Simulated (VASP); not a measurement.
A run of VASP 6.6.1:

File INCAR:

```
SYSTEM = LiSi16C16
  PREC = Accurate
  ENCUT = 650
  EDIFF = 1E-6
  ISMEAR = -1
  SIGMA = 0.01
  LREAL = Auto
  LASPH = .True.
  NELM = 120
  ALGO = Normal
  ISIF = 2
  LWAVE = .False.
  LCHARG = .False.
  NELECT = 130.0
  NBANDS = 88
  GGA_COMPAT = .False.
```

KPOINTS

```
Automatic mesh
0
Gamma
  1 1 1
  0.25 0.25 0.25
```

The input POSCAR:

```
LiSi16C16
1.0
   -4.3797050000      4.3797050000     -4.3797050000
    4.3797050000      4.3797050000      4.3797050000
    4.3797050000     -4.3797050000     -4.3797050000
Si C Li
16 16 1
Direct
   -0.0002896300     -0.0021849800      0.7520665500
   -0.0002898700      0.2491759900      0.5195181700
   -0.0002924800      0.5181378600      0.2505601200
   -0.0002904900      0.7506855100     -0.0007994600
    0.2510716900      0.0020447200      0.5019218400
    0.2686686300      0.2491776400      0.2505626800
    0.2510694000      0.5005366500      0.0034274900
    0.2468435100      0.7476706800      0.7490542300
    0.5012156600     -0.0021845500      0.2505601300
    0.5012151100      0.2491760500     -0.0007994300
    0.4982048200      0.4963107000      0.7490560000
    0.4982033900      0.7476699200      0.4976946700
    0.7307546500     -0.0197780400     -0.0183922300
    0.7483489600      0.2491762800      0.7520666600
    0.7525764300      0.5005369600      0.5019210900
    0.7483481300      0.7506825200      0.2505606200
   -0.0002880500      0.0014304100      0.0028196200
   -0.0002906500      0.2491733800      0.7591641100
   -0.0002888800      0.4969207000      0.4983047800
   -0.0002902100      0.7577819700      0.2505636300
    0.2497119200     -0.0008222100      0.7505632500
    0.2474528200      0.2491779000      0.4983058000
    0.2474533000      0.4969179800      0.2505612500
    0.2497098900      0.7491735900      0.0005598700
    0.4997072000     -0.0008265400      0.5005594800
    0.5083120500      0.2491755100      0.2505607800
    0.4997124200      0.4991765500      0.0005621400
    0.4911111000      0.7405760700      0.7419604900
    0.7519664300      0.0014346900      0.2505635300
    0.7519693600      0.2491770800      0.0028205300
    0.7497084200      0.4991718400      0.7505587000
    0.7497104100      0.7491768400      0.5005619800
   -0.0002848400      0.2491924200      0.2505659000
```

Potentials or basis: VASP PAW LDA potentials, release 64 (Si, C, Li_sv).

Run with:

```bash
$ cat potpaw_LDA.64/Si/POTCAR potpaw_LDA.64/C/POTCAR potpaw_LDA.64/Li_sv/POTCAR > POTCAR
$ mpirun -np 1 vasp_std > vasp.out
```

Hardware: 1 thread of Intel(R) Xeon(R) Processor (Emerald Rapids), on a shared host.

Q: How long does it take, and how much memory?

A: Run time: 93 s on 1 thread of Intel(R) Xeon(R) Processor (Emerald Rapids), on a shared host, peak memory 0.43 GiB. Counts: scf iterations 15, k points 1.
